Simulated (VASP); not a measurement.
Here is a VASP 6.6.1 calculation.

INCAR

```
SYSTEM = Sc12F
  ALGO = Normal
  EDIFF = 1E-7
  ENCUT = 520
  GGA = PE
  ISIF = 2
  ISMEAR = -1
  LASPH = .TRUE.
  LCHARG = .FALSE.
  LREAL = .FALSE.
  LWAVE = .FALSE.
  NBANDS = 82
  NELM = 100
  PREC = Accurate
  SIGMA = 0.1
```

The input KPOINTS:

```
k-points
0
G
  4 3 4
  0 0 0
```

File POSCAR:

```
Sc12F
1.0
    6.6200000000      0.0000000000      0.0000000000
   -4.9650000000      8.5996320000      0.0000000000
    0.0000000000      0.0000000000      5.2761400000
Sc F
12 1
Direct
    0.0008844947      0.0008382488      0.0016344863
    0.1654942493      0.2209361827      0.5002092697
    0.0032794079      0.3322246379      0.0051520901
    0.1721811416      0.5575477955      0.4940736783
    0.0024378729      0.6702994948      0.0048645946
    0.1684038928      0.8909750191      0.4997399084
    0.4988152823     -0.0014054276     -0.0005008044
    0.6648046890      0.2192726127      0.4944860217
    0.4950943614      0.3319810742      0.0052223626
    0.6639544744      0.5573555401      0.4941490699
    0.5017345050      0.6686165803     -0.0008986622
    0.6663254209      0.8887030036      0.4975934855
    0.8336981078      0.4449031380      0.7495102996
```

Potentials or basis: VASP PAW PBE potentials, release 64 (Sc_sv, F).

Run with:

```console
$ cat potpaw_PBE.64/Sc_sv/POTCAR potpaw_PBE.64/F/POTCAR > POTCAR
$ mpirun -np 1 vasp_std > vasp.out
```

Estimate the pressure.

-0.1 GPa.

What does it give for the band gap on the k mesh?

Zero (an odd number of electrons rules out a gap without spin polarisation).

Estimate the largest force.

0.017 eV/Å.

Forces in eV/Å, atoms in the order of the input:
```
Sc   0.000  0.000  0.001
Sc   0.000  0.000  0.001
Sc   0.011 -0.005  0.006
Sc   0.008  0.005 -0.006
Sc   0.001  0.014  0.008
Sc   0.000 -0.001  0.001
Sc   0.001  0.002 -0.001
Sc   0.000 -0.014 -0.009
Sc  -0.010 -0.003  0.006
Sc  -0.010  0.005 -0.006
Sc   0.000  0.000 -0.001
Sc   0.000  0.000  0.000
F    0.001 -0.003  0.002
```

Time and hardware: the PBE single point behind this (13 atoms in its input) needed 22 min (wall time) on one MPI rank of Intel Xeon (Emerald Rapids). The host was shared, so the time is rough.
